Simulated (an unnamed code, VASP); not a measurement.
**Two plane-wave programs on CoO**

```
Co O
1.0
     2.66125    0.00000    0.00000
     0.00000    2.66125    0.00000
     0.00000    0.00000    2.66125
Co O
1 1
Direct
  0.00000 0.00000 0.00000
  0.50000 0.50000 0.50000
```

Alike in both runs: functional PBE; k mesh 10 × 10 × 10; occupations gaussian, width 0.02 eV; collinear spin; Hubbard terms Co d U = 3.32 eV.

The unnamed code relaxed the structure, and its values are those at the end. VASP's run is a single point on that final structure, the one shown.

|  | VASP | unnamed code |
| --- | --- | --- |
| version | VASP 6.6.1 | unnamed code |
| potentials or method | VASP PAW PBE potentials, release 64 (Co_sv, O) | scalar-relativistic, plane waves, PAW |
| plane-wave cutoff (eV) | 700 | 420 |
| valence electrons in the cell | 23 | 23 |

```tsv
	VASP	unnamed code	unnamed code less VASP
gap on the k mesh at the Fermi level (eV)	0.94	0.87	-0.076
least direct gap on the mesh (eV)	1.77	1.63	-0.135
pressure (GPa)	-2.7	0.0	+2.72
net moment per atom (μB)	1.50	1.50	0.000
size of the moment on the site where the two differ most (μB)	0.26	0.29	+0.029
```

Site moments also hang on the region over which each program counts them. The programs project onto different local orbitals, so the same U acts differently, and such runs can settle in different states.

Time and hardware:

- unnamed code: 6 s of wall time on 1 thread of an AMD EPYC 9R45 (Zen 5), started by `dft run input.yaml --threads 1 --pin off --max-ram 2560MiB --backend cpu --events-out ev --progress --plain --runs-dir out`.

Each time is that of a single run on a host shared with other jobs, which can slow it. The unnamed code's time covers its whole relaxation, of 4 steps. The unnamed code was a development build. These times show the scale of the cost.
